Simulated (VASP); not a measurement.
Rh: single point with r2SCAN

Crystal: Rh.

```
CELL_PARAMETERS angstrom
0.00000 1.89204 1.89204
1.90155 -0.00951 1.90155
1.90155 1.90155 -0.00951
ATOMIC_POSITIONS crystal
Rh 0.00000 0.00000 0.00000
```

This cell differs from its parent crystal: strain -0.0100 x Voigt [0, 0, 0, 1, 0, 0].

```yaml
Program: VASP 6.6.1
Task: single point
Functional: r2SCAN
Potentials_or_basis: VASP PAW PBE potentials, release 64 (Rh_pv)
Cutoff: 520 eV
k_mesh: 22 × 22 × 22
Occupations: gaussian, width 0.15 eV
Spin: no spin polarisation
Dipole_correction: no
Further_INCAR_settings: ALGO = Normal; EDIFF = 1e-06; NBANDS = 14
```

- Pressure: 0.8 GPa
- Band gap on the k mesh: zero (an odd number of electrons rules out a gap without spin polarisation)

Stress tensor (GPa, compression positive):
```
0.73 0.00 0.00
0.00 0.78 2.01
0.00 2.01 0.78
```

Levels at points of the mesh, in eV from the Fermi level:
| k point | band 3 | band 4 | band 5 | band 6 | band 7 | band 8 | band 9 | band 10 | band 11 | band 12 |
| --- | --- | --- | --- | --- | --- | --- | --- | --- | --- | --- |
| (0.00, 0.00, 0.00) | -47.78 | -8.17 | -3.23 | -3.17 | -3.10 | -1.06 | -1.06 | 16.72 | 17.39 | 22.31 |
| (0.50, 0.00, 0.00) | -47.89 | -6.33 | -3.34 | -3.23 | 0.58 | 0.64 | 0.97 | 9.17 | 16.24 | 17.39 |
| (0.00, 0.50, 0.00) | -47.88 | -6.33 | -3.33 | -3.21 | 0.55 | 0.61 | 0.86 | 9.01 | 16.32 | 17.39 |
| (0.50, 0.50, 0.00) | -48.07 | -6.54 | -6.17 | 0.52 | 1.05 | 1.06 | 3.49 | 12.88 | 14.01 | 14.01 |
| (0.00, 0.50, 0.50) | -48.06 | -6.54 | -6.17 | 0.52 | 1.05 | 1.06 | 3.49 | 12.88 | 13.81 | 14.21 |

It took 18 min on 1 thread of Intel Xeon 8259CL, on a shared host, peak memory 0.36 GiB.

Caveat: the cell differs from its parent crystal (strain -0.0100 x Voigt [0, 0, 0, 1, 0, 0]); the PAW data sets were made with another functional, which shifts forces and pressure a little.
